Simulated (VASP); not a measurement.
A run of VASP 6.6.1 is set up as follows.

The input INCAR:

```
  PREC = Accurate
  ENCUT = 1000
  EDIFF = 1E-6
  ISMEAR = 0
  SIGMA = 0.01
  LREAL = False
  LASPH = True
  NELM = 120
  ALGO = Normal
  ISIF = 2
  LWAVE = False
  LCHARG = True
  GGA = PE
  LELF = True
  LVHAR = True
  NBANDS = 29
  GGA_COMPAT = False
  NELMDL = -8
```

The input KPOINTS:

```
regular mesh
0
Gamma
  1 1 1
```

File POSCAR:

```
H2WO4
1.0
   11.5800000000      0.0000000000      0.0000000000
    0.0000000000     12.9100000000      0.0000000000
    0.0000000000      0.0000000000     11.1300000000
W O H
1 4 2
Direct
    0.4999050100      0.4998776100      0.5050215600
    0.5767538900      0.5822897000      0.5958805000
    0.4230561300      0.4174647600      0.5958805000
    0.6044179600      0.4230379600      0.4099020700
    0.3953929200      0.5767165000      0.4099020700
    0.6112098400      0.3485670000      0.4043126700
    0.3886010400      0.6511874500      0.4043126700
```

Potentials or basis: VASP PAW PBE potentials, release 64 (W_sv, O_h, H_h).

The run is started by

```sh
$ cat potpaw_PBE.64/W_sv/POTCAR potpaw_PBE.64/O_h/POTCAR potpaw_PBE.64/H_h/POTCAR > POTCAR
$ mpirun -np 1 vasp_gam > vasp.out
```

Task: Predict the gap between the frontier levels.

Result: 4.81 eV.

Task: Predict the largest force.

Result: 0.634 eV/Å.

Forces in eV/Å, atoms in the order of the input:
```
W    0.000  0.000 -0.419
O    0.364  0.373  0.361
O   -0.364 -0.373  0.361
O    0.230  0.065 -0.196
O   -0.230 -0.065 -0.196
H   -0.073 -0.079  0.045
H    0.073  0.079  0.045
```

Caveat: spin-orbit coupling is left out, which moves the levels of the heavy elements.

Timing: the PBE single point behind this (7 atoms in its input) took 4.5 min of wall time on one MPI rank of AMD EPYC 9R45 (Zen 5). The host was shared, so the time is rough.
